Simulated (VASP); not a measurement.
Write the native input for VASP 6.6.1 that does the following.

```yaml
Task: single point
Functional: PBE
Dispersion: D4
Potentials_or_basis: VASP PAW PBE potentials, release 64 (P)
Cutoff: 520 eV
k_mesh: 8 × 8 × 6
Occupations: fermi-dirac, width 0.05 eV
Spin: no spin polarisation
Dipole_correction: no
Further_INCAR_settings: ALGO = Normal; EDIFF = 1e-07; NBANDS = 18
```

The structure of P lies in POSCAR:

```
P
1.0
    1.6477431241     -5.4650377251      0.0000000000
    1.6477431241      5.4650377251      0.0000000000
    0.0000000000      0.0000000000      4.5436355900
P
4
Direct
    0.9041431300      0.0958568700      0.5888151700
    0.0958568700      0.9041431300      0.4111848300
    0.5958568700      0.4041431300      0.0888151700
    0.4041431300      0.5958568700      0.9111848300
```

The input as run:

INCAR

```
PREC     = Accurate       # precision mode
ENCUT    = 520            # plane-wave cutoff, eV
EDIFF    = 1E-7           # SCF threshold, eV
ISMEAR   = -1             # smearing method
SIGMA    = 0.05           # smearing width, eV
LREAL    = False          # projectors in reciprocal space
LASPH    = True           # aspherical terms in the spheres
NELM     = 60             # most SCF steps
ALGO     = Normal         # electronic algorithm
ISIF     = 2              # what is computed and relaxed
LWAVE    = False          # write WAVECAR
LCHARG   = False          # write CHGCAR
GGA      = PE             # functional
IVDW     = 13             # dispersion correction
NBANDS   = 18             # bands
```

KPOINTS

```
regular mesh
0
Gamma
  8 8 6
```

Potentials or basis: VASP PAW PBE potentials, release 64 (P).

Launch:

```sh
$ cat potpaw_PBE.64/P/POTCAR > POTCAR
$ mpirun -np 1 vasp_std > vasp.out
```

It gave:

- Pressure: -1.1 GPa
- Largest force: 0.300 eV/Å
- Band gap on the k mesh: 0.11 eV
- Dispersion energy per atom: -0.361 eV

Run time: 110 s on 1 thread of Intel(R) Xeon(R) Platinum 8375C CPU @ 2.90GHz (Ice Lake), on a shared host, peak memory 0.27 GiB.
